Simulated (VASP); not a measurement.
Runs of VASP 6.6.1 on Gd. The structure is that of space group Fm-3m (No. 225), or close to it. The cells are those of the table. This isn't the form of Gd at room conditions, which is hcp.

```csv
cell,gap on the mesh (eV),pressure (GPa),moment (μB)
"a = 2.932 Å, angles 60.0°, 1 atom",none,(c),6.86
"a = 3.096 Å, angles 60.0°, 1 atom",none,19.6,(b)
"a = 3.425 Å, angles 60.0°, 1 atom",none,0.1,7.19
"a = 2.825 Å, angles 60.0°, 1 atom",none,59.7,(a)
```

Alike in all rows: task single point; level LDA; potentials or basis VASP PAW PBE potentials, release 64 (Gd); spin collinear, ferromagnetic start; k mesh 7 × 7 × 7; cutoff (eV) 600; smearing fermi-dirac 0.05 eV.

Task: Estimate the missing entries.

Result: (a) 6.68; (b) 7.01; (c) 39.7.

Caveats: some runs use coarse meshes; the PAW data sets were made with another functional, which shifts forces and pressure a little; spin-orbit coupling is left out, which moves the levels of the heavy elements; semilocal functionals describe open f shells poorly, which spoils levels, moments and volumes; the cell stands under pressure (at least some runs).

A k mesh can miss the band edges, and the runs leave out spin-orbit coupling on Gd.

A gap of «none» marks levels without a gap at the run's occupations.

Timing: 4 timed runs behind this (LDA single point) took 32 to 78 s of wall time each, on one MPI rank of Intel Xeon (Emerald Rapids) or Intel Xeon 8481C. Launch command: `mpirun -np 1 vasp_std > vasp.out`. The hosts were shared with other jobs, which can slow a run.
